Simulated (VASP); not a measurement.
A run of VASP 6.6.1:

The input INCAR:

```
SYSTEM = K8Ag7Se8
ALGO = Normal ; EDIFF = 1E-6
ENCUT = 400 ; GGA = PE
GGA_COMPAT = .FALSE. ; ISIF = 2
ISMEAR = -1 ; LASPH = .TRUE.
LCHARG = .FALSE. ; LREAL = .FALSE.
LWAVE = .FALSE. ; NBANDS = 116
NELECT = 198.0 ; NELM = 120
PREC = Accurate ; SIGMA = 0.05
```

The input KPOINTS:

```
k-points
0
G
  1 1 1
  0 0 0
```

POSCAR

```
K8Ag7Se8
1.0
    9.2135610000      0.0000000000      0.0000000000
    0.0000000000      9.2135610000      0.0000000000
    0.0000000000      0.0000000000      7.8521770000
K Ag Se
8 7 8
Direct
   -0.0002821927      0.3196266894      0.3592379540
    0.2539626101     -0.0382805302      0.6818745935
    0.0090735819      0.8348563601      0.3456238951
    0.2592808579      0.4532558041      0.5922561348
    0.6383091185      0.2242129834      0.4101155641
    0.6161678422     -0.0664238290      0.8714271214
    0.4918293806      0.7898357649      0.2906709821
    0.7411575177      0.5447513725      0.6540351803
    0.0025614418      0.0686922244      0.0051323346
    0.3365908143      0.2101576144      0.0325514822
    0.0727731656      0.4190562151     -0.0100991101
    0.1984574694      0.6774145197     -0.0807037335
    0.7489829394      0.2714911205     -0.0190775119
    0.4495221771      0.5071546170     -0.0190775119
    0.8631407552      0.6450925977      0.0371616687
    0.2535610281      0.0767998388      0.2789035448
   -0.0666300467      0.3053325419      0.7539819849
    0.2020282929      0.5498959631      0.2339223887
   -0.0442499919      0.8026321202      0.7807388957
    0.7929832993      0.0375859019      0.1811981569
    0.4980484744      0.2525082322      0.7852726702
    0.6954531478      0.5209820611      0.2331837400
    0.4291174715      0.6981014181      0.7250855400
```

Potentials or basis: VASP PAW PBE potentials, release 64 (K_sv, Ag, Se).

Launch:

```console
$ cat potpaw_PBE.64/K_sv/POTCAR potpaw_PBE.64/Ag/POTCAR potpaw_PBE.64/Se/POTCAR > POTCAR
$ mpirun -np 1 vasp_gam > vasp.out
```

Hardware: 1 thread of Intel Xeon 8481C, on a shared host.

Estimate the wall time of this run.

It took 2.8 min on 1 thread of Intel Xeon 8481C (shared host), peak memory 0.44 GiB. Counts: scf iterations 18, k points 1.
